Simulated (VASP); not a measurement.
Input of a VASP 6.6.1 run:

File INCAR:

```
PREC     = Accurate       # precision mode
ENCUT    = 700            # plane-wave cutoff, eV
EDIFF    = 1E-6           # SCF threshold, eV
ISMEAR   = -1             # smearing method
SIGMA    = 0.03           # smearing width, eV
LREAL    = False          # projectors in reciprocal space
LASPH    = True           # aspherical terms in the spheres
NELM     = 200            # most SCF steps
ALGO     = Normal         # electronic algorithm
ISIF     = 2              # what is computed and relaxed
LWAVE    = False          # write WAVECAR
LCHARG   = False          # write CHGCAR
ISPIN    = 2              # spin polarisation
MAGMOM   = 4 0            # initial moments
LORBIT   = 11             # projections on sites
NUPDOWN  = 4.0            # fixed moment
LMAXMIX  = 4              # l up to which the mixer works
LDAU     = True           # DFT+U
LDAUTYPE = 2            
LDAUL    = 2 -1           # shell
LDAUU    = 6.2 0          # U, eV
LDAUJ    = 0 0          
LDAUPRINT= 1            
GGA      = PE             # functional
NBANDS   = 23             # bands
GGA_COMPAT= False
```

KPOINTS

```
Automatic mesh
0
Gamma
  8 8 8
```

POSCAR

```
NiO
1.0
    0.0000000000      2.1004800000      2.1004800000
    2.1004800000      0.0000000000      2.1004800000
    2.1004800000      2.1004800000      0.0000000000
Ni O
1 1
Direct
    0.0000000000      0.0000000000      0.0000000000
    0.5000000000      0.5000000000      0.5000000000
```

Potentials or basis: VASP PAW PBE potentials, release 64 (Ni_sv_GW, O).

The run is started by

```bash
$ cat potpaw_PBE.64/Ni_sv_GW/POTCAR potpaw_PBE.64/O/POTCAR > POTCAR
$ mpirun -np 1 vasp_std > vasp.out
```

Problem. What does it give for the pressure?

Solution. 76.7 GPa.

Eigenvalues of the final occupation matrices:
| site | spin | trace | eigenvalues |
| --- | --- | --- | --- |
| site 1 d | 1 | 4.78 | 0.94 0.94 0.94 0.97 0.97 |
| site 1 d | 2 | 2.68 | 0.09 0.09 0.83 0.83 0.83 |

Caveat: the cell stands under pressure; the total moment is fixed, so each spin has its own Fermi level and the state may be an excited one; a cell with one magnetic atom can't hold antiferromagnetic order, which such compounds often take. The state reached can hang on the start; a lower one may exist.

Time and hardware: the PBE+U single point behind this (2 atoms in its input) needed 2.1 min on one MPI rank of AMD EPYC 7R43 (Zen 3). The host was shared with other jobs.
